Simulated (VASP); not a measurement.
Here is a VASP 6.6.1 calculation.

Contents of INCAR:

```
  PREC = Accurate
  ENCUT = 520
  EDIFF = 1E-7
  ISMEAR = 0
  SIGMA = 0.1
  LREAL = False
  LASPH = True
  NELM = 120
  ALGO = Normal
  ISIF = 2
  LWAVE = False
  LCHARG = False
  GGA = PE
  IVDW = 12
  IBRION = 2
  NSW = 50
  EDIFFG = -0.01
  GGA_COMPAT = False
  NELMIN = 4
```

Contents of KPOINTS:

```
Automatic mesh
0
Gamma
  2 2 2
```

Contents of POSCAR:

```
PbF2
1.0
    0.0000000000      2.9579484323      2.9579484323
    2.9579484323      0.0000000000      2.9579484323
    2.9579484323      2.9579484323      0.0000000000
Pb F
1 2
Direct
    0.0000000000      0.0000000000      0.0000000000
    0.7500000000      0.7500000000      0.7500000000
    0.2500000000      0.2500000000      0.2500000000
```

Potentials or basis: VASP PAW PBE potentials, release 64 (Pb_d, F).

Launch:

```console
$ cat potpaw_PBE.64/Pb_d/POTCAR potpaw_PBE.64/F/POTCAR > POTCAR
$ mpirun -np 1 vasp_std > vasp.out
```

(1) What does it give for the band gap on the k mesh?

(2) What does it give for the dispersion energy per atom?

Results:

(1) 4.44 eV (least direct gap 4.56 eV).

(2) -0.154 eV.

Caveat: the k points lie up to 0.92 Å⁻¹ apart; the relaxation stopped at its first step, so nothing moved; spin-orbit coupling is left out, which moves the levels of the heavy elements.

Cost: the PBE+D3(BJ) relaxation behind this (3 atoms in its input) took 13 s of wall time on one MPI rank of Intel Xeon 8259CL. The host was shared with other jobs.
